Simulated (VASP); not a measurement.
# Ta (Im-3m) in VASP: a series of runs

Runs on Ta. Level: PBEsol. Tasks: single point, relaxation of cell and atoms.

Everything below comes from runs of VASP 6.6.1. Logs are shortened: lines on timing, memory, paths and dates and some standing lists are left out, and cuts for length are marked.

## 1. The cell of the first run

It takes space group Im-3m (No. 229, cubic). Conventional cell: a = 3.281 Å, b = 3.281 Å, c = 3.281 Å, α = 90.00°, β = 90.00°, γ = 90.00°. Ta (site symmetry m-3m) has 14 Ta at 2.84 to 3.28 Å within 3.7 Å.

## 2. Single point, PBEsol

File INCAR:

```
SYSTEM = Ta
PREC     = Accurate       ! precision mode
ENCUT    = 520            ! plane-wave cutoff, eV
EDIFF    = 1E-7           ! SCF threshold, eV
ISMEAR   = 0              ! smearing method
SIGMA    = 0.1            ! smearing width, eV
LREAL    = .False.        ! projectors in reciprocal space
LASPH    = .True.         ! aspherical terms in the spheres
NELM     = 80             ! most SCF steps
ALGO     = Fast           ! electronic algorithm
ISIF     = 2              ! what is computed and relaxed
LWAVE    = .False.        ! write WAVECAR
LCHARG   = .False.        ! write CHGCAR
GGA      = PS             ! functional
NBANDS   = 12             ! bands
```

File KPOINTS:

```
regular mesh
0
Gamma
  18 18 18
  0 0 0
```

File POSCAR:

```
Ta
1.0
   -1.6403393833      1.6403393833      1.6403393833
    1.6403393833     -1.6403393833      1.6403393833
    1.6403393833      1.6403393833     -1.6403393833
Ta
1
Direct
    0.0000000000      0.0000000000      0.0000000000
```

Potentials or basis: VASP PAW PBE potentials, release 64 (Ta_pv).

Started as:

```sh
> cat potpaw_PBE.64/Ta_pv/POTCAR > POTCAR
> mpirun -np 1 vasp_std > vasp.out
```

OUTCAR:

```text
SYSTEM = Ta
   PREC = Accurate
   ENCUT = 520
   EDIFF = 1E-7
   ISMEAR = 0
   LREAL = .False.
   LASPH = .True.
   NELM = 80
   ISIF = 2
   GGA = PS

 ion  position               nearest neighbor table
   1  0.000  0.000  0.000-

  LATTYP: Found a body centered cubic cell.
 ALAT       =     3.2806787666

  Lattice vectors:

 A1 = (  -1.6403393833,   1.6403393833,   1.6403393833)
 A2 = (   1.6403393833,  -1.6403393833,   1.6403393833)
 A3 = (   1.6403393833,   1.6403393833,  -1.6403393833)

Analysis of symmetry for initial positions (statically):
=====================================================================
 Subroutine PRICEL returns:
 Original cell was already a primitive cell.

 Routine SETGRP: Setting up the symmetry group for a
 body centered cubic supercell.

 Subroutine GETGRP returns: Found 48 space group operations
[... 9 lines left out ...]

 Routine SETGRP: Setting up the symmetry group for a
 body centered cubic supercell.

 Subroutine GETGRP returns: Found 48 space group operations
[... 11 lines left out ...]
                                     Primitive cell

  volume of cell :      17.6547

  direct lattice vectors                    reciprocal lattice vectors
    -1.640339383  1.640339383  1.640339383     0.000000000  0.304814970  0.304814970
     1.640339383 -1.640339383  1.640339383     0.304814970  0.000000000  0.304814970
     1.640339383  1.640339383 -1.640339383     0.304814970  0.304814970  0.000000000

  length of vectors
     2.841151154  2.841151154  2.841151154     0.431073465  0.431073465  0.431073465

  position of ions in fractional coordinates (direct lattice)
     0.000000000  0.000000000  0.000000000

  ion indices of the primitive-cell ions
   primitive index   ion index
                 1           1

----------------------------------------------------------------------------------------

 KPOINTS: regular mesh

Automatic generation of k-mesh.
 Grid dimensions read from file:
 generate k-points for:   18   18   18

 Generating k-lattice:

  Cartesian coordinates                     Fractional coordinates (reciprocal lattice)
     0.000000000  0.016934165  0.016934165     0.055555556  0.000000000  0.000000000
     0.016934165  0.000000000  0.016934165     0.000000000  0.055555556  0.000000000
     0.016934165  0.016934165  0.000000000     0.000000000  0.000000000  0.055555556

  Length of vectors
     0.023948526  0.023948526  0.023948526

  Shift w.r.t. Gamma in fractional coordinates (k-lattice)
     0.000000000  0.000000000  0.000000000

 Subroutine IBZKPT returns following result:
 ===========================================

 Found    195 irreducible k-points:

 Following reciprocal coordinates:
            Coordinates               Weight
  0.000000  0.000000  0.000000      1.000000
  0.055556  0.000000  0.000000     12.000000
  0.111111  0.000000  0.000000     12.000000
  0.166667  0.000000  0.000000     12.000000
  0.222222  0.000000  0.000000     12.000000
  0.277778  0.000000  0.000000     12.000000
[... 16 lines left out ...]
  0.333333  0.111111  0.000000     48.000000
  0.388889  0.111111  0.000000     48.000000
 [... further k-points ...]
   k-points           NKPTS =    195   k-points in BZ     NKDIM =    195   number of bands    NBANDS=     12
   number of dos      NEDOS =    301   number of ions     NIONS =      1
   total plane-waves  NPLWV =  13824
   dimension x,y,z NGX =    24 NGY =   24 NGZ =   24
   dimension x,y,z NGXF=    48 NGYF=   48 NGZF=   48
   ions per type =               1
   NGX,Y,Z   is equivalent  to a cutoff of  14.04, 14.04, 14.04 a.u.
   NGXF,Y,Z  is equivalent  to a cutoff of  28.09, 28.09, 28.09 a.u.
 SYSTEM =  Ta
   PREC   = accura    normal or accurate (medium, high low for compatibility)
   ISTART =      0    job   : 0-new  1-cont  2-samecut
   ICHARG =      2    charge: 1-file 2-atom 10-const
   ISPIN  =      1    spin polarized calculation?
   LNONCOLLINEAR =      F non collinear calculations
   LSORBIT =      F    spin-orbit coupling
   LASPH  =      T    aspherical Exc in radial PAW
   ENCUT  =  520.0 eV  38.22 Ry    6.18 a.u.   5.28  5.28  5.28*2*pi/ulx,y,z
   NELM   =     80;   NELMIN=  2; NELMDL= -5     # of ELM steps
   EDIFF  = 0.1E-06   stopping-criterion for ELM
   LREAL  =      F    real-space projection
   EDIFFG = 0.1E-05   stopping-criterion for IOM
   NSW    =      0    number of steps for IOM
   IBRION =     -1    ionic relax: 0-MD 1-quasi-New 2-CG
   NFREE  =      0    steps in history (QN), initial steepest desc. (CG)
   ISIF   =      2    stress and relaxation
   ISYM   =      2    0-nonsym 1-usesym 2-fastsym
   POTIM  = 0.5000    time-step for ionic-motion
   TEBEG  =    0.0;   TEEND  =   0.0 temperature during run
   PSTRESS=    0.0 pullay stress
   NELECT =      11.0000    total number of electrons
   NUPDOWN=      -1.0000    fix difference up-down
   EMIN   =  10.00;   EMAX   =-10.00  energy-range for DOS
   EFERMI =   0.00;   METHOD = LEGACY
   ISMEAR =     0;   SIGMA  =   0.10  broadening in eV -4-tet -1-fermi 0-gaus
   EFERMI_NEDOS =   21; number of points for ismear=-14 and -15
   IALGO  =     68    algorithm
   IMIX   =      4    mixing-type and parameters
     AMIX     =   0.40;   BMIX     =  1.00
     AMIX_MAG =   1.60;   BMIX_MAG =  1.00
  volume/ion in A,a.u.               =      17.65       119.14
  Fermi-wavevector in a.u.,A,eV,Ry     =   1.398252  2.642313 26.600856  1.955108
  Thomas-Fermi vector in A             =   2.521428
   LORBIT       =      0    0 simple, 1 ext, 2 COOP (PROOUT), +10 PAW based schemes
   GGA     = PS    functional components
   LHFCALC =     F    Hartree Fock is set to
   AEXX    =    0.0000 exact exchange contribution
   IVDW    =     0    specifies the selected vdW correction
   LEPSILON=     F    determine dielectric tensor
   LRPA    =     F    only Hartree local field effects (RPA)
 non-spin polarized calculation
 RMM-DIIS sequential band-by-band and
 Gauss-broadening in eV      SIGMA  =   0.10
  energy-cutoff  :      520.00
  volume of cell :       17.65
 maximum number of plane-waves:       490
 NGX is ok and might be reduce to    24
   NGX = 11   NGY = 11   NGZ = 11

 number of electron      11.0000002 magnetization

 Free energy of the ion-electron system (eV)
  ---------------------------------------------------
  ext. energy  EPLUGINS =         0.00000000
  ---------------------------------------------------
  free energy    TOTEN  =       -12.55538754 eV

  energy without entropy =      -12.54944142  energy(sigma->0) =      -12.55241448

 E-fermi :   5.4917     XC(G=0): -12.8307

 val. band max:        5.4911689399   @ k =  -0.2778   0.3889   0.1111
 cond. band min:       5.4946889142   @ k =  -0.1667   0.2222   0.0556
 fundamental gap:      0.0035199743
 Fermi energy:         5.4916637787

 k-point     1 :       0.0000    0.0000    0.0000
  band No.  band energies     occupation
      1     -27.4594      2.00000
      2     -27.4594      2.00000
      3     -27.4594      2.00000
      4      -2.5231      2.00000
      5       6.2041      0.00000
      6       6.2041      0.00000
      7       6.2041      0.00000
      8       9.5457      0.00000
      9       9.5457      0.00000
     10      20.6180      0.00000
     11      20.6180      0.00000
     12      20.6180      0.00000

 k-point     2 :       0.0556    0.0000    0.0000
  band No.  band energies     occupation
      1     -27.5011      2.00000
      2     -27.4721      2.00000
      3     -27.4597      2.00000
      4      -2.3808      2.00000
      5       6.1109      0.00000
      6       6.1782      0.00000
      7       6.3434      0.00000
      8       9.3910      0.00000
      9       9.5456      0.00000
     10      20.7484      0.00000
     11      20.8665      0.00000
     12      21.0010      0.00000

 k-point     3 :       0.1111    0.0000    0.0000
  band No.  band energies     occupation
      1     -27.6196      2.00000
      2     -27.5086      2.00000
      3     -27.4604      2.00000
      4      -1.9689      2.00000
      5       5.8543      0.00000
      6       6.0686      0.00000
      7       6.7570      0.00000
      8       9.0686      0.00000
      9       9.5532      0.00000
     10      21.0783      0.00000
     11      21.5870      0.00000
     12      21.9739      0.00000

 k-point     4 :       0.1667    0.0000    0.0000
  band No.  band energies     occupation
      1     -27.7971      2.00000
      2     -27.5639      2.00000
      3     -27.4615      2.00000
      4      -1.3358      2.00000
      5       5.4907      1.01069
      6       5.8231      0.00000
      7       7.4320      0.00000
      8       8.8492      0.00000
      9       9.5887      0.00000
     10      20.2166      0.00000
     11      21.3747      0.00000
     12      22.7172      0.00000

 k-point     5 :       0.2222    0.0000    0.0000
  band No.  band energies     occupation
      1     -28.0087      2.00000
      2     -27.6310      2.00000
      3     -27.4629      2.00000
      4      -0.5720      2.00000
      5       5.0843      2.00000
      6       5.5025      0.87806
      7       8.3452      0.00000
      8       8.8674      0.00000
      9       9.6729      0.00000
     10      20.2137      0.00000
     11      21.1958      0.00000
     12      23.0639      0.00000
[... 228 lines left out ...]
      1     -28.2552      2.00000
      2     -27.7141      2.00000
      3     -27.5155      2.00000
      4       0.5358      2.00000
      5       4.6648      2.00000
      6       4.9976      2.00000
      7       8.6799      0.00000
      8      10.0194      0.00000
      9      10.1835      0.00000
     10      20.1763      0.00000
     11      20.5011      0.00000
     12      22.1171      0.00000

 k-point    22 :       0.2778    0.1111    0.0000
  band No.  band energies     occupation
      1     -28.4234      2.00000
      2     -27.7930      2.00000
      3     -27.5193      2.00000
      4       1.1016      2.00000
      5       4.3577      2.00000
      6       5.1081      2.00000
      7       8.9663      0.00000
      8      10.3107      0.00000
      9      11.2907      0.00000
     10      19.2621      0.00000
     11      20.2108      0.00000
     12      20.8011      0.00000

 k-point    23 :       0.3333    0.1111    0.0000
  band No.  band energies     occupation
      1     -28.5569      2.00000
      2     -27.8578      2.00000
      3     -27.5219      2.00000
      4       1.3590      2.00000
      5       4.1351      2.00000
      6       5.5971      0.13576
      7       9.2336      0.00000
      8      10.4410      0.00000
      9      12.5521      0.00000
     10      18.1895      0.00000
     11      19.4395      0.00000
     12      20.2472      0.00000

 k-point    24 :       0.3889    0.1111    0.0000
  band No.  band energies     occupation
      1     -28.6423      2.00000
      2     -27.9002      2.00000
      3     -27.5235      2.00000
      4       1.4123      2.00000
      5       3.9981      2.00000
      6       6.2109      0.00000
      7       9.3029      0.00000
      8      10.6378      0.00000
      9      13.5874      0.00000
     10      17.2523      0.00000
     11      18.6453      0.00000
     12      20.2365      0.00000

 [... further k-points ...]

------------------------ aborting loop because EDIFF is reached ----------------------------------------

  FORCE on cell =-STRESS in cart. coord.  units (eV):
  Direction    XX          YY          ZZ          XY          YZ          ZX
  --------------------------------------------------------------------------------------
  -------------------------------------------------------------------------------------
  Total        0.0148296      0.0148296      0.0148296     -0.0000000     -0.0000000      0.0000000
  in kB        1.3457943      1.3457943      1.3457943     -0.0000000     -0.0000000      0.0000000
  external PRESSURE =       1.3457943 kB  Pullay stress =       0.0000000 kB

 VOLUME and BASIS-vectors are now :
 -----------------------------------------------------------------------------
  energy-cutoff  :      520.00
  volume of cell :       17.65
      direct lattice vectors                 reciprocal lattice vectors
    -1.640339383  1.640339383  1.640339383     0.000000000  0.304814970  0.304814970
     1.640339383 -1.640339383  1.640339383     0.304814970  0.000000000  0.304814970
     1.640339383  1.640339383 -1.640339383     0.304814970  0.304814970  0.000000000

 POSITION                                       TOTAL-FORCE (eV/Angst)
 -----------------------------------------------------------------------------------
      0.00000      0.00000      0.00000         0.000000      0.000000      0.000000
 -----------------------------------------------------------------------------------
    total drift:                               -0.000000      0.000000      0.000000

  FREE ENERGIE OF THE ION-ELECTRON SYSTEM (eV)
  ---------------------------------------------------
  free  energy   TOTEN  =       -12.5553875423 eV

  energy  without entropy=      -12.5494414200  energy(sigma->0) =      -12.55241448
```

It took 15 s on 1 thread of Intel Xeon 6975P-C (Granite Rapids), shared host; peak memory 0.16 GiB.

Results:

- Free energy: -12.5554 eV
- Pressure: 0.1 GPa

Caveat: the PAW data sets were made with another functional, which shifts forces and pressure a little; spin-orbit coupling is left out, which moves the levels of the heavy elements.

(Part 1 of 2 ends here.)
